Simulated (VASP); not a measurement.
A run of VASP 6.6.1:

INCAR

```
SYSTEM = Sc2BSb3
ALGO     = Normal         ! electronic algorithm
EDIFF    = 1E-6           ! SCF threshold, eV
ENCUT    = 500            ! plane-wave cutoff, eV
GGA      = PE             ! functional
GGA_COMPAT= .FALSE.      
ISIF     = 2              ! what is computed and relaxed
ISMEAR   = 0              ! smearing method
LASPH    = .TRUE.         ! aspherical terms in the spheres
LCHARG   = .FALSE.        ! write CHGCAR
LREAL    = .FALSE.        ! projectors in reciprocal space
LWAVE    = .FALSE.        ! write WAVECAR
NBANDS   = 29             ! bands
NELM     = 120            ! most SCF steps
PREC     = Accurate       ! precision mode
SIGMA    = 0.2            ! smearing width, eV
```

File KPOINTS:

```
k-points
0
G
  4 4 2
  0 0 0
```

Contents of POSCAR:

```
Sc2BSb3
1.0
    3.9546002183      0.0000000000      0.0000000000
    0.0000000000      3.9546002183      0.0000000000
    0.0000000000      0.0000000000      8.9712879049
Sc B Sb
2 1 3
Direct
    0.5000000000      0.0000000000      0.2416650444
    0.0000000000      0.5000000000      0.7583349556
    0.0000000000      0.0000000000      0.0000000000
    0.0000000000      0.5000000000      0.1423145345
    0.5000000000      0.0000000000      0.8576854655
    0.5000000000      0.5000000000      0.5000000000
```

Potentials or basis: VASP PAW PBE potentials, release 64 (Sc_sv, B, Sb).

Launch:

```bash
$ cat potpaw_PBE.64/Sc_sv/POTCAR potpaw_PBE.64/B/POTCAR potpaw_PBE.64/Sb/POTCAR > POTCAR
$ mpirun -np 1 vasp_std > vasp.out
```

Hardware: 1 thread of Intel(R) Xeon(R) Processor (Emerald Rapids), on a shared host.

Task: Estimate the wall time of this run.

Result: Run time: 54 s on 1 thread of Intel(R) Xeon(R) Processor (Emerald Rapids), on a shared host, peak memory 0.26 GiB. Counts: scf iterations 15, k points 12.
